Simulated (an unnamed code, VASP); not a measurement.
# Two plane-wave programs on TiCo2

```
Ti Co
1.0
     0.00000    3.27632    3.27632
     3.27632    0.00000    3.27632
     3.27632    3.27632    0.00000
Ti Co
2 4
Cartesian
  3.2763 3.2763 3.2763
  4.9145 4.9145 4.9145
  0.8191 0.8191 0.8191
  0.8191 2.4572 2.4572
  2.4572 2.4572 0.8191
  2.4572 0.8191 2.4572
```

Alike in both runs: task relaxation of cell and atoms; functional PBEsol; k mesh 10 × 10 × 10; occupations fermi-dirac, width 0.15 eV; no spin polarisation.

|  | VASP | unnamed code |
| --- | --- | --- |
| version | VASP 6.6.1 | unnamed code |
| potentials or method | VASP PAW PBE potentials, release 64 (Ti_sv, Co) | scalar-relativistic, plane waves, PAW |
| plane-wave cutoff (eV) | 600 | 420 |
| valence electrons in the cell | 60 | 92 |

The unnamed code gave:

| Item | Value |
| --- | --- |
| gap on the k mesh at the Fermi level, each at its own relaxed structure (eV) | none |
| relaxed volume (Å³/atom) | 11.77 |
| relaxed length of the cell vector where the two differ most in proportion (Å) | 4.640 |

Question: Estimate VASP's values.

Answer: gap on the k mesh at the Fermi level, each at its own relaxed structure (eV): none; relaxed volume (Å³/atom): 11.73; relaxed length of the cell vector where the two differ most in proportion (Å): 4.635.

VASP's potentials were made for PBE, not for PBEsol. A gap of «none» marks a metal or a gap that the smearing closes. VASP's potentials hold 60 valence electrons a cell and the unnamed code's 92, so a difference there can come from the potentials and not from the codes.

Cost of the runs:

|  | VASP | unnamed code |
| --- | --- | --- |
| wall time | not given | 19 s |
| run on | 1 core | 2 threads |
| processor | Intel Xeon Platinum 8488C (Sapphire Rapids) | virtual AMD Turin (Zen 5) |
| launch command | `mpirun -np 1 vasp_std > vasp.out` | `dft run input.yaml --threads 2 --pin off --max-ram 6144MiB --backend cpu --events-out ev --progress --plain --runs-dir out` |

Each run was timed once on a host shared with other jobs, which can slow it. The unnamed code's time covers its whole relaxation, of 4 steps. The unnamed code was a development build.
